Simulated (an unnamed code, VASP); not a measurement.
# SnSe in VASP and in the unnamed code

The input INCAR:

```
PREC     = Accurate       # precision mode
ENCUT    = 400            # plane-wave cutoff, eV
EDIFF    = 1E-8           # SCF threshold, eV
ISMEAR   = -1             # smearing method
SIGMA    = 0.01           # smearing width, eV
LREAL    = F              # projectors in reciprocal space
LASPH    = T              # aspherical terms in the spheres
NELM     = 120            # most SCF steps
ALGO     = Normal         # electronic algorithm
ISIF     = 2              # what is computed and relaxed
LWAVE    = F              # write WAVECAR
LCHARG   = F              # write CHGCAR
GGA      = PS             # functional
LEFG     = T            
NBANDS   = 17             # bands
GGA_COMPAT= F
```

The input KPOINTS:

```
Automatic mesh
0
Gamma
  7 7 7
```

Contents of POSCAR:

```
SnSe
1.0
    0.0000000000      3.0100000000      2.9498000000
    3.0100000000      0.0000000000      2.9498000000
    3.0100000000      3.0100000000      0.0000000000
Sn Se
1 1
Direct
    0.0000000000      0.0000000000      0.0000000000
    0.5000000000      0.5000000000      0.5000000000
```

Input for the unnamed code:

```yaml
crystal:
  lattice:
    - [0.0, 3.01, 2.9498]
    - [3.01, 0.0, 2.9498]
    - [3.01, 3.01, 0.0]
  atoms:
    - { symbol: Sn, position: [0.0, 0.0, 0.0] }
    - { symbol: Se, position: [0.5, 0.5, 0.5] }
kpoints:
  mp_grid: { grid: [7, 7, 7] }
scf:
  occupations: { method: fermi_dirac, width: 0.01 }
hamiltonian:
  xc: pbesol
  pseudopotentials: { kind: paw }
output:
  forces: true
  stress: true
  eigenvalues: true
  efg: { contact_densities: true }
  write_density: true
  write_potential: true
  elf: true
  volumetric_format: npy
```

Change from the starting cell: zz strain of -2 %, PAW files.

Alike in both runs: task electric field gradients; functional PBEsol; k mesh 7 × 7 × 7; occupations fermi-dirac, width 0.01 eV; no spin polarisation.

|  | VASP | unnamed code |
| --- | --- | --- |
| version | VASP 6.6.1 | unnamed code |
| potentials or method | VASP PAW PBE potentials, release 64 (Sn_d, Se) | PAW with the unnamed code's default frozen-core files, scalar-relativistic |
| plane-wave cutoff (eV) | 400 | 420 |
| valence electrons in the cell | 20 | 30 |

|  | VASP | unnamed code | unnamed code less VASP |
| --- | --- | --- | --- |
| gap on the k mesh at the Fermi level (eV) | 0.62 | 0.62 | +0.002 |
| pressure (GPa) | -0.8 | -0.8 | 0.00 |
| traceless stress, the component that is largest in VASP (GPa) | 1.75 | 1.75 | -0.009 |
| size of Vzz on the site where it differs most (V/Å²) | 4.3 | 3.9 | -0.39 |

VASP's potentials were made for PBE, not for PBEsol. VASP's potentials hold 20 valence electrons a cell and the unnamed code's 30, so a difference there can come from the potentials and not from the codes.

Cost of the runs:

- unnamed code: 4.8 s of wall time on 1 thread of an Arm Neoverse V2, started by `dft run input.yaml --threads 1 --pin off --max-ram 3072MiB --backend cpu --events-out ev --progress --plain --runs-dir out`.

Each time is that of a single run on a host shared with other jobs, which can slow it. A time includes anything else that the run computed. The unnamed code was a development build.
